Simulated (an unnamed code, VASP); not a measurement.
**GaAs in VASP and in the unnamed code**

File INCAR:

```
SYSTEM = GaAs
PREC = Accurate
ENCUT = 500
EDIFF = 1E-6
ISMEAR = 0
SIGMA = 0.05
LREAL = .FALSE.
LASPH = .TRUE.
NELM = 120
ALGO = Normal
ISIF = 2
LWAVE = .FALSE.
LCHARG = .FALSE.
GGA = PE
NBANDS = 86
GGA_COMPAT = .FALSE.
```

The input KPOINTS:

```
Automatic mesh
0
G
  2 2 2
  0 0 0
```

File POSCAR:

```
GaAs
1.0
    0.0000000000      5.6537000000      5.6537000000
    5.6537000000      0.0000000000      5.6537000000
    5.6537000000      5.6537000000      0.0000000000
Ga As
8 8
Direct
    0.0000000000      0.0000000000      0.0000000000
    0.0000000000      0.0000000000      0.5000000000
    0.0000000000      0.5000000000      0.0000000000
    0.0000000000      0.5000000000      0.5000000000
    0.5000000000      0.0000000000      0.0000000000
    0.5000000000      0.0000000000      0.5000000000
    0.5000000000      0.5000000000      0.0000000000
    0.5000000000      0.5000000000      0.5000000000
    0.1250000000      0.1250000000      0.1250000000
    0.1250000000      0.1250000000      0.6250000000
    0.1250000000      0.6250000000      0.1250000000
    0.1250000000      0.6250000000      0.6250000000
    0.6250000000      0.1250000000      0.1250000000
    0.6250000000      0.1250000000      0.6250000000
    0.6250000000      0.6250000000      0.1250000000
    0.6250000000      0.6250000000      0.6250000000
```

Input for the unnamed code:

```yaml
crystal:
  lattice:
    - [0.0, 2.82685, 2.82685]
    - [2.82685, 0.0, 2.82685]
    - [2.82685, 2.82685, 0.0]
  atoms:
    - { symbol: Ga, position: [0.0, 0.0, 0.0] }
    - { symbol: As, position: [0.25, 0.25, 0.25] }
  supercell: [2, 2, 2]
basis:
  ecutwfc: 470.0
kpoints:
  mp_grid:
    grid: [2, 2, 2]
    shift: [0.0, 0.0, 0.0]
hamiltonian:
  xc: pbe
scf:
  max_iter: 70
  occupations:
    method: gaussian
    width: 0.05
output:
  eigenvalues: true
```

Alike in both runs: task single point; functional PBE; k mesh 2 × 2 × 2; occupations gaussian, width 0.05 eV; no spin polarisation.

```csv
,VASP,unnamed code
version,VASP 6.6.1,unnamed code
potentials or method,"VASP PAW PBE potentials, release 64 (Ga_d, As), cutoff 500 eV","plane waves, PAW"
valence electrons in the cell,144,224
```

VASP gave:

```
gap on the k mesh at the Fermi level (eV) : 0.51
```

Task: Which values does the unnamed code return?

Result: gap on the k mesh at the Fermi level (eV): 0.50.

VASP's potentials hold 144 valence electrons a cell and the unnamed code's 224, so a difference there can come from the potentials and not from the codes.

The k mesh is coarse, so the values compare programs but aren't converged.
